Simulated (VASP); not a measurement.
Crystal: RbNiCl3.

```
CELL_PARAMETERS angstrom
6.95500 0.00000 0.00000
-3.47750 6.02321 0.00000
0.00000 0.00000 5.90600
ATOMIC_POSITIONS crystal
Rb 0.33333 0.66667 0.75000
Rb 0.66667 0.33333 0.25000
Ni 0.00000 0.00000 0.00000
Ni 0.00000 0.00000 0.50000
Cl 0.15660 0.84340 0.25000
Cl 0.31320 0.15660 0.75000
Cl 0.15660 0.31320 0.25000
Cl 0.84340 0.15660 0.75000
Cl 0.68680 0.84340 0.25000
Cl 0.84340 0.68680 0.75000
```

* Program: VASP 6.6.1
* Task: relaxation of cell and atoms
* Functional: BLYP
* Potentials or basis: VASP PAW PBE potentials, release 64 (Rb_sv, Ni, Cl)
* Cutoff: 600 eV
* k mesh: 3 × 3 × 4
* Occupations: gaussian, width 0.02 eV
* Spin: collinear spin, antiferromagnetic start
* Starting moments: [0.0, 0.0, 2.0, -2.0, 0.0, 0.0, 0.0, 0.0, 0.0, 0.0] μB

At the start: pressure 3.5 GPa; volume 24.74 Å³/atom.

Problem. Where does the relaxation end?

Solution. Over 13 steps the energy falls by 25.8 meV/atom and the volume is 27.87 Å³/atom (+12.7 %); space group P6_3/mmc (No. 194, to 0.1 Å) before and after; moment 0.00 μB per cell.

Step by step:
```csv
step,energy change (eV),largest force (eV/Å),pressure (GPa),volume (Å³)
1,0.0000,0.4072,3.46,247.41
2,-0.2124,0.2249,0.10,267.03
3,-0.2126,0.2069,0.19,266.36
4,-0.2254,0.1726,0.15,268.19
5,-0.2465,0.0930,0.09,272.51
6,-0.2538,0.0652,0.01,281.29
7,-0.2563,0.0119,0.03,278.26
8,-0.2563,0.0076,0.03,278.02
9,-0.2574,0.0077,-0.03,278.71
10,-0.2575,0.0131,-0.05,278.96
11,-0.2575,0.0154,-0.06,279.06
12,-0.2575,0.0097,0.05,278.42
13,-0.2576,0.0031,0.00,278.74
```

Final structure:
```
Rb Ni Cl
1.0
     7.26351    0.00000    0.00000
    -3.63176    6.29039    0.00000
     0.00000    0.00000    6.10067
Rb Ni Cl
2 2 6
Direct
  0.33333 0.66667 0.75000
  0.66667 0.33333 0.25000
  0.00000 0.00000 0.00000
  0.00000 0.00000 0.50000
  0.15332 0.84668 0.25000
  0.30664 0.15332 0.75000
  0.15332 0.30664 0.25000
  0.84668 0.15332 0.75000
  0.69336 0.84668 0.25000
  0.84668 0.69336 0.75000
```

Caveat: the PAW data sets were made with another functional, which shifts forces and pressure a little.

Cost: the BLYP cell relaxation behind this (10 atoms in its input) needed 26 min (wall time) on 4 MPI ranks of Intel Xeon Platinum 8488C (Sapphire Rapids). The command was `mpirun -np 4 vasp_std > vasp.out`. The host was shared, so the time is rough.
